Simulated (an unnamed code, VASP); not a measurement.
# BeZnTeS in VASP and in the unnamed code

```xyz
16
Lattice="3.9274 0.0000 0.0000 0.0000 5.5541 0.0000 0.0000 0.0000 15.6471" Properties=species:S:1:pos:R:3 pbc="T T T"
Zn    0.0000    0.1590    0.0311
Zn    1.9637    2.9610    1.8569
Zn    0.0000    0.1840    3.8391
Zn    1.9637    2.9360    5.6650
S     1.9637    1.5206   -0.0434
S     0.0000    4.3130    1.9396
S     1.9637    1.5359    3.7564
S     0.0000    4.2977    5.7394
Be    0.0000   -0.1781    7.5364
Be    1.9637    2.6143    9.7070
Be    0.0000   -0.1628   11.6362
Be    1.9637    2.5990   13.8067
Te    1.9637    1.2460    7.6937
Te    0.0000    4.0266    9.6152
Te    1.9637    1.2496   11.7279
Te    0.0000    4.0231   13.6495
```

Alike in both runs: functional PBE; k mesh 6 × 6 × 2; occupations gaussian, width 0.03 eV; no spin polarisation.

The unnamed code relaxed the structure, and its values are those at the end. VASP's run is a single point on that final structure, the one shown.

```csv
,VASP,unnamed code
version,VASP 6.6.1,unnamed code
potentials or method,"VASP PAW PBE potentials, release 64 (Zn, S, Be, Te), cutoff 520 eV","scalar-relativistic, plane waves, PAW"
valence electrons in the cell,104,144
```

```csv
,VASP,unnamed code,unnamed code less VASP
gap on the k mesh at the Fermi level (eV),1.46,1.46,+0.003
least direct gap on the mesh (eV),1.46,1.46,+0.003
rms of the force components (eV/Å),0.007,0.005,-0.0022
```

VASP's potentials hold 104 valence electrons a cell and the unnamed code's 144, so a difference there can come from the potentials and not from the codes. The unnamed code's warnings: structure snapped to symmetry.

Neither program's run includes spin-orbit coupling.

How long it took:

- unnamed code: 151 s of wall time on 4 threads of an Intel Xeon at 2.7 GHz, started by `dft run input.yaml --threads 4 --pin off --max-ram 12288MiB --backend cpu --events-out ev --progress --plain --runs-dir out`.

Each run was timed once on a shared host, so it is rough. The unnamed code's time covers its whole relaxation, of 6 steps. The unnamed code was a development build.
